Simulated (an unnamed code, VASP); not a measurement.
# One calculation of Zr, two programs

The input INCAR:

```
  PREC = Accurate
  ENCUT = 520
  EDIFF = 1E-6
  ISMEAR = -1
  SIGMA = 0.1
  LREAL = False
  LASPH = True
  NELM = 80
  ALGO = Normal
  ISIF = 2
  LWAVE = False
  LCHARG = False
  GGA = CA
  NBANDS = 12
```

KPOINTS

```
Automatic mesh
0
Gamma
  21 21 21
```

The input POSCAR:

```
Zr
1.0
   -1.7202371959      1.7202371959      1.7202371959
    1.7202371959     -1.7202371959      1.7202371959
    1.7202371959      1.7202371959     -1.7202371959
Zr
1
Direct
    0.0000000000      0.0000000000      0.0000000000
```

Input for the unnamed code:

```yaml
crystal:
  lattice:
    - [-1.7202371959, 1.7202371959, 1.7202371959]
    - [1.7202371959, -1.7202371959, 1.7202371959]
    - [1.7202371959, 1.7202371959, -1.7202371959]
  atoms:
    - { symbol: Zr, position: [0.0, 0.0, 0.0] }
hamiltonian:
  xc: lda
  pseudopotentials:
    kind: paw
    paw:
      Zr: "pseudopotentials/Zr.paw"
basis:
  ecutwfc: 420
  fft_grid_basis: typed
kpoints:
  mp_grid: { grid: [21, 21, 21], shift: [0, 0, 0] }
magnetization:
  spin_polarized: false
scf:
  occupations: { method: fermi_dirac, width: 0.1 }
output:
  stress: true
```

Alike in both runs: task single point; functional LDA; k mesh 21 × 21 × 21; occupations fermi-dirac, width 0.1 eV; no spin polarisation.

|  | VASP | unnamed code |
| --- | --- | --- |
| version | VASP 6.6.1 | unnamed code |
| potentials or method | VASP PAW LDA potentials, release 64 (Zr_sv), cutoff 520 eV | plane waves (420 eV) with PAW, scalar-relativistic |
| valence electrons in the cell | 12 | 12 |

```csv
,VASP,unnamed code,unnamed code less VASP
pressure (GPa),4.2,4.0,-0.12
```

LDA's correlation is that of Perdew and Zunger in VASP and of Perdew and Wang (1992) in the unnamed code.
